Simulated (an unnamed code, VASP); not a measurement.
**Two plane-wave programs on Ti3Al5**

The input INCAR:

```
ALGO = Fast
EDIFF = 1E-6
ENCUT = 520
GGA = PS
ISIF = 2
ISMEAR = 0
LASPH = T
LCHARG = T
LELF = T
LREAL = F
LVHAR = T
LWAVE = F
NBANDS = 36
NELM = 100
PREC = Accurate
SIGMA = 0.15
```

KPOINTS

```
k-points
0
Gamma
  10 10 6
```

Contents of POSCAR:

```
Ti3Al5
1.0
    3.8832951200      0.0000000000      0.0000000000
    0.0000000000      3.8832951200      0.0000000000
    0.0000000000      0.0000000000      8.7117292022
Ti Al
3 5
Direct
    0.0000000000      0.0000000000      0.5000000000
    0.5000000000      0.5000000000      0.0000000000
    0.5000000000      0.5000000000      0.5000000000
    0.0000000000      0.5000000000      0.2523516174
    0.0000000000      0.5000000000      0.7476483826
    0.5000000000      0.0000000000      0.2523516174
    0.5000000000      0.0000000000      0.7476483826
    0.0000000000      0.0000000000      0.0000000000
```

Input for the unnamed code:

```yaml
crystal:
  lattice:
    - [3.88329512, 0.0, 0.0]
    - [0.0, 3.88329512, 0.0]
    - [0.0, 0.0, 8.7117292022]
  atoms:
    - { symbol: Ti, position: [0.0, 0.0, 0.5] }
    - { symbol: Ti, position: [0.5, 0.5, 0.0] }
    - { symbol: Ti, position: [0.5, 0.5, 0.5] }
    - { symbol: Al, position: [0.0, 0.5, 0.2523516174] }
    - { symbol: Al, position: [0.0, 0.5, 0.7476483826] }
    - { symbol: Al, position: [0.5, 0.0, 0.2523516174] }
    - { symbol: Al, position: [0.5, 0.0, 0.7476483826] }
    - { symbol: Al, position: [0.0, 0.0, 0.0] }
basis:
  ecutwfc: 420
kpoints:
  mp_grid: { grid: [10, 10, 6] }
hamiltonian:
  xc: pbesol
scf:
  occupations: { method: gaussian, width: 0.15 }
output:
  forces: true
  stress: true
  eigenvalues: true
  write_density: true
  write_potential: true
  elf: true
  volumetric_format: npy
```

Change from the starting cell: strain +0.000 along x and y, +0.050 along z, atoms carried along.

Alike in both runs: task single point; functional PBEsol; k mesh 10 × 10 × 6; occupations gaussian, width 0.15 eV; no spin polarisation.

```csv
,VASP,unnamed code
version,VASP 6.6.1,unnamed code
potentials or method,"VASP PAW PBE potentials, release 64 (Ti_sv, Al)","scalar-relativistic, plane waves, PAW"
plane-wave cutoff (eV),520,420
valence electrons in the cell,51,51
```

```tsv
	VASP	unnamed code	unnamed code less VASP
gap on the k mesh at the Fermi level (eV)	none	none	-
pressure (GPa)	-4.9	-5.0	-0.06
traceless stress, the component that is largest in VASP (GPa)	-4.61	-4.61	0.000
rms of the force components (eV/Å)	0.019	0.019	+0.0006
```

VASP's potentials were made for PBE, not for PBEsol. Atom by atom the forces differ by 0.001 eV/Å (rms over components). A gap of «none» marks a metal or a gap that the smearing closes.

Time and hardware:

|  | unnamed code | VASP |
| --- | --- | --- |
| wall time | 11 s | not given |
| run on | 2 threads | 1 core |
| processor | Intel Xeon Platinum 8375C (Ice Lake) | AMD EPYC 9R45 (Zen 5) |
| launch command | `dft run input.yaml --threads 2 --pin off --max-ram 5120MiB --backend cpu --events-out ev --progress --plain --runs-dir out` | `mpirun -np 1 vasp_std > vasp.out` |

Each run was timed once on a host shared with other jobs, which can slow it. A time includes anything else that the run computed. The unnamed code was a development build.
